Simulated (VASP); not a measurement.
# GaN in VASP: single point with PBE

Aim: the single point of GaN with PBE.

All numbers are computed with VASP 6.6.1; they aren't measurements. Logs are shortened: lines on timing, memory, paths and dates and some standing lists are left out, and cuts for length are marked.

### 1 The cell of the first run

The cell holds a slab with vacuum, 2 atoms: a = 3.259 Å, b = 3.259 Å, c = 21.320 Å, α = 90.00°, β = 90.00°, γ = 120.00°.

### 2 Single point, PBE

The input, INCAR:

```
ALGO = Normal
DIPOL = 0.5 0.5 0.641
EDIFF = 1E-6
ENCUT = 520
GGA = PE
GGA_COMPAT = F
IDIPOL = 3
ISIF = 2
ISMEAR = 0
LASPH = T
LCHARG = F
LDIPOL = T
LREAL = F
LWAVE = F
NBANDS = 16
NELM = 120
NELMDL = -8
PREC = Accurate
SIGMA = 0.04
```

The input, KPOINTS:

```
k-points
0
Gamma
  12 12 1
```

The input, POSCAR:

```
GaN
1.0
    3.2593666349      0.0000000000      0.0000000000
   -1.6296833174      2.8226943061      0.0000000000
    0.0000000000      0.0000000000     21.3200000000
Ga N
1 1
Direct
    0.3333333333      0.6666666667      0.6400694074
    0.0000000000      0.0000000000      0.6422980301
```

Potentials or basis: VASP PAW PBE potentials, release 64 (Ga_d, N).

Started as:

```
> cat potpaw_PBE.64/Ga_d/POTCAR potpaw_PBE.64/N/POTCAR > POTCAR
> mpirun -np 1 vasp_std > vasp.out
```

OUTCAR:

```text
EDIFF = 1E-6
   ENCUT = 520
   GGA = PE
   ISIF = 2
   ISMEAR = 0
   LASPH = T
   LREAL = F
   NELM = 120
   NELMDL = -8
   PREC = Accurate

 ion  position               nearest neighbor table
   1  0.333  0.667  0.640-   2 1.88   2 1.88   2 1.88
   2  0.000  0.000  0.642-   1 1.88   1 1.88   1 1.88

  LATTYP: Found a hexagonal cell.
 ALAT       =     3.2593666349
 C/A-ratio  =     6.5411481396

  Lattice vectors:

 A1 = (   3.2593666349,   0.0000000000,   0.0000000000)
 A2 = (  -1.6296833174,   2.8226943061,   0.0000000000)
 A3 = (   0.0000000000,   0.0000000000,  21.3200000000)

Analysis of symmetry for initial positions (statically):
=====================================================================
 Subroutine PRICEL returns:
 Original cell was already a primitive cell.

 Routine SETGRP: Setting up the symmetry group for a
 hexagonal supercell.

 Subroutine GETGRP returns: Found  6 space group operations
 (whereof  6 operations were pure point group operations)
 out of a pool of 24 trial point group operations.

The static configuration has the point symmetry C_3v.

Analysis of symmetry for dynamics (positions and initial velocities):
=====================================================================
 Subroutine PRICEL returns:
 Original cell was already a primitive cell.

 Routine SETGRP: Setting up the symmetry group for a
 hexagonal supercell.

 Subroutine GETGRP returns: Found  6 space group operations
 (whereof  6 operations were pure point group operations)
 out of a pool of 24 trial point group operations.

The dynamic configuration has the point symmetry C_3v.

 Subroutine INISYM returns: Found  6 space group operations
 (whereof  6 operations are pure point group operations),
 and found     1 'primitive' translations

----------------------------------------------------------------------------------------

                                     Primitive cell

  volume of cell :     196.1482

  direct lattice vectors                    reciprocal lattice vectors
     3.259366635  0.000000000  0.000000000     0.306808074  0.177135724  0.000000000
    -1.629683317  2.822694306  0.000000000     0.000000000  0.354271448  0.000000000
     0.000000000  0.000000000 21.320000000     0.000000000  0.000000000  0.046904315

  length of vectors
     3.259366635  3.259366635 21.320000000     0.354271448  0.354271448  0.046904315

  position of ions in fractional coordinates (direct lattice)
     0.333333333  0.666666667  0.640069407
     0.000000000  0.000000000  0.642298030

  ion indices of the primitive-cell ions
   primitive index   ion index
                 1           1
                 2           2

----------------------------------------------------------------------------------------

 KPOINTS: k-points

Automatic generation of k-mesh.
 Grid dimensions read from file:
 generate k-points for:   12   12    1

 Generating k-lattice:

  Cartesian coordinates                     Fractional coordinates (reciprocal lattice)
     0.025567340  0.014761310  0.000000000     0.083333333  0.000000000  0.000000000
     0.000000000  0.029522621  0.000000000     0.000000000  0.083333333  0.000000000
     0.000000000  0.000000000  0.046904315     0.000000000  0.000000000  1.000000000

  Length of vectors
     0.029522621  0.029522621  0.046904315

  Shift w.r.t. Gamma in fractional coordinates (k-lattice)
     0.000000000  0.000000000  0.000000000

 Subroutine IBZKPT returns following result:
 ===========================================

 Found     19 irreducible k-points:

 Following reciprocal coordinates:
            Coordinates               Weight
  0.000000  0.000000  0.000000      1.000000
  0.083333  0.000000  0.000000      6.000000
  0.166667 -0.000000  0.000000      6.000000
  0.250000 -0.000000  0.000000      6.000000
  0.333333 -0.000000  0.000000      6.000000
  0.416667  0.000000  0.000000      6.000000
[... 11 lines left out ...]
  0.333333  0.250000  0.000000     12.000000
  0.333333  0.333333  0.000000      2.000000
   k-points           NKPTS =     19   k-points in BZ     NKDIM =     19   number of bands    NBANDS=     16
   number of dos      NEDOS =    301   number of ions     NIONS =      2
   total plane-waves  NPLWV =  92160
   dimension x,y,z NGX =    24 NGY =   24 NGZ =  160
   dimension x,y,z NGXF=    48 NGYF=   48 NGZF=  320
   ions per type =               1   1
   NGX,Y,Z   is equivalent  to a cutoff of  12.24, 12.24, 12.48 a.u.
   NGXF,Y,Z  is equivalent  to a cutoff of  24.48, 24.48, 24.95 a.u.
 SYSTEM =  unknown system
   PREC   = accura    normal or accurate (medium, high low for compatibility)
   ISTART =      0    job   : 0-new  1-cont  2-samecut
   ICHARG =      2    charge: 1-file 2-atom 10-const
   ISPIN  =      1    spin polarized calculation?
   LNONCOLLINEAR =      F non collinear calculations
   LSORBIT =      F    spin-orbit coupling
   LASPH  =      T    aspherical Exc in radial PAW
   ENCUT  =  520.0 eV  38.22 Ry    6.18 a.u.   6.06  6.06 39.64*2*pi/ulx,y,z
   NELM   =    120;   NELMIN=  2; NELMDL= -8     # of ELM steps
   EDIFF  = 0.1E-05   stopping-criterion for ELM
   LREAL  =      F    real-space projection
   EDIFFG = 0.1E-04   stopping-criterion for IOM
   NSW    =      0    number of steps for IOM
   IBRION =     -1    ionic relax: 0-MD 1-quasi-New 2-CG
   NFREE  =      0    steps in history (QN), initial steepest desc. (CG)
   ISIF   =      2    stress and relaxation
   ISYM   =      2    0-nonsym 1-usesym 2-fastsym
   POTIM  = 0.5000    time-step for ionic-motion
   TEBEG  =    0.0;   TEEND  =   0.0 temperature during run
   PSTRESS=    0.0 pullay stress
   NELECT =      18.0000    total number of electrons
   NUPDOWN=      -1.0000    fix difference up-down
   EMIN   =  10.00;   EMAX   =-10.00  energy-range for DOS
   EFERMI =   0.00;   METHOD = LEGACY
   ISMEAR =     0;   SIGMA  =   0.04  broadening in eV -4-tet -1-fermi 0-gaus
   EFERMI_NEDOS =   21; number of points for ismear=-14 and -15
   IALGO  =     38    algorithm
   IMIX   =      4    mixing-type and parameters
     AMIX     =   0.40;   BMIX     =  1.00
     AMIX_MAG =   1.60;   BMIX_MAG =  1.00
  volume/ion in A,a.u.               =      98.07       661.84
  Fermi-wavevector in a.u.,A,eV,Ry     =   0.738421  1.395414  7.418796  0.545266
  Thomas-Fermi vector in A             =   1.832340
   LORBIT       =      0    0 simple, 1 ext, 2 COOP (PROOUT), +10 PAW based schemes
   GGA     = PE    functional components
   LHFCALC =     F    Hartree Fock is set to
   AEXX    =    0.0000 exact exchange contribution
   IVDW    =     0    specifies the selected vdW correction
   LEPSILON=     F    determine dielectric tensor
   LRPA    =     F    only Hartree local field effects (RPA)
 non-spin polarized calculation
 Gauss-broadening in eV      SIGMA  =   0.04
  energy-cutoff  :      520.00
  volume of cell :      196.15
 maximum number of plane-waves:      5358
   NGX = 13   NGY = 13   NGZ = 79

 number of electron      18.0000002 magnetization

 dipolmoment           0.000000      0.000000      0.013674 electrons x Angstroem

 Free energy of the ion-electron system (eV)
  ---------------------------------------------------
  ext. energy  EPLUGINS =         0.00000000
  ---------------------------------------------------
  free energy    TOTEN  =       -11.42725316 eV

  energy without entropy =      -11.42725316  energy(sigma->0) =      -11.42725316

 E-fermi :  -3.9081     XC(G=0):  -2.0503

 val. band max:       -4.1112503855   @ k =   0.3333   0.3333   0.0000
 cond. band min:      -2.2288163560   @ k =   0.0000   0.0000   0.0000
 fundamental gap:      1.8824340295
 Fermi energy:        -3.9081340565

 k-point     1 :       0.0000    0.0000    0.0000
  band No.  band energies     occupation
      1     -19.2089      2.00000
      2     -17.5325      2.00000
      3     -17.5325      2.00000
      4     -17.3501      2.00000
      5     -17.3501      2.00000
      6     -16.6468      2.00000
[... 8 lines left out ...]
     15       2.8897      0.00000
     16       3.2605      0.00000

 k-point     2 :       0.0833    0.0000    0.0000
  band No.  band energies     occupation
      1     -19.1621      2.00000
      2     -17.5379      2.00000
      3     -17.5157      2.00000
      4     -17.3572      2.00000
      5     -17.3511      2.00000
      6     -16.6064      2.00000
[... 8 lines left out ...]
     15       3.0344      0.00000
     16       3.3234      0.00000

 k-point     3 :       0.1667   -0.0000    0.0000
  band No.  band energies     occupation
      1     -19.0392      2.00000
      2     -17.5469      2.00000
      3     -17.4690      2.00000
      4     -17.3765      2.00000
      5     -17.3537      2.00000
      6     -16.4808      2.00000
[... 8 lines left out ...]
     15       3.4366      0.00000
     16       3.5154      0.00000

 k-point     4 :       0.2500   -0.0000    0.0000
  band No.  band energies     occupation
      1     -18.8871      2.00000
      2     -17.5456      2.00000
      3     -17.4047      2.00000
      4     -17.4022      2.00000
      5     -17.3563      2.00000
      6     -16.2590      2.00000
[... 8 lines left out ...]
     15       3.8507      0.00000
     16       3.9558      0.00000
[... 229 lines left out ...]
 k-point    17 :       0.2500    0.2500    0.0000
  band No.  band energies     occupation
      1     -18.6362      2.00000
      2     -17.5490      2.00000
      3     -17.4364      2.00000
      4     -17.3834      2.00000
      5     -17.2847      2.00000
      6     -15.4698      2.00000
[... 8 lines left out ...]
     15       5.2597      0.00000
     16       5.5210      0.00000

 k-point    18 :       0.3333    0.2500    0.0000
  band No.  band energies     occupation
      1     -18.5976      2.00000
      2     -17.5458      2.00000
      3     -17.4395      2.00000
      4     -17.3905      2.00000
      5     -17.2734      2.00000
      6     -15.2444      2.00000
[... 8 lines left out ...]
     15       6.2039      0.00000
     16       6.2569      0.00000

 k-point    19 :       0.3333    0.3333    0.0000
  band No.  band energies     occupation
      1     -18.5805      2.00000
      2     -17.5499      2.00000
      3     -17.4373      2.00000
      4     -17.3965      2.00000
      5     -17.2727      2.00000
      6     -15.1532      2.00000
[... 8 lines left out ...]
     15       6.8799      0.00000
     16       7.1206      0.00000

------------------------ aborting loop because EDIFF is reached ----------------------------------------

 vacuum level on the upper side and lower side of the slab       (xc-potential included)        -0.033        -0.297

  FORCE on cell =-STRESS in cart. coord.  units (eV):
  Direction    XX          YY          ZZ          XY          YZ          ZX
  --------------------------------------------------------------------------------------
  -------------------------------------------------------------------------------------
  Total       -1.5479375     -1.5479375     -0.0206340     -0.0000000      0.0000000     -0.0000000
  in kB      -12.6438620    -12.6438620     -0.1685425     -0.0000000      0.0000000     -0.0000000
  external PRESSURE =      -8.4854221 kB  Pullay stress =       0.0000000 kB

 VOLUME and BASIS-vectors are now :
 -----------------------------------------------------------------------------
  energy-cutoff  :      520.00
  volume of cell :      196.15
      direct lattice vectors                 reciprocal lattice vectors
     3.259366635  0.000000000  0.000000000     0.306808074  0.177135724  0.000000000
    -1.629683317  2.822694306  0.000000000     0.000000000  0.354271448  0.000000000
     0.000000000  0.000000000 21.320000000     0.000000000  0.000000000  0.046904315

 POSITION                                       TOTAL-FORCE (eV/Angst)
 -----------------------------------------------------------------------------------
     -0.00000      1.88180     13.64628         0.000000     -0.000000      0.176369
      0.00000      0.00000     13.69379        -0.000000      0.000000     -0.176369
 -----------------------------------------------------------------------------------
    total drift:                               -0.000003      0.000003      0.000883

  FREE ENERGIE OF THE ION-ELECTRON SYSTEM (eV)
  ---------------------------------------------------
  free  energy   TOTEN  =       -11.4272531556 eV

  energy  without entropy=      -11.4272531556  energy(sigma->0) =      -11.42725316

 vacuum level on the upper side and lower side of the slab         1.198         0.930
```

It took 3.1 min on 1 thread of Intel Xeon 8259CL, shared host; peak memory 0.31 GiB.

Results:

```
Free energy            : -11.4273 eV
Largest force          : 0.176 eV/Å
Band gap on the k mesh : 1.88 eV (least direct gap 2.29 eV)
```

Forces in eV/Å, atoms in the order of the input:
```
Ga   0.000  0.000  0.176
N    0.000  0.000 -0.176
```
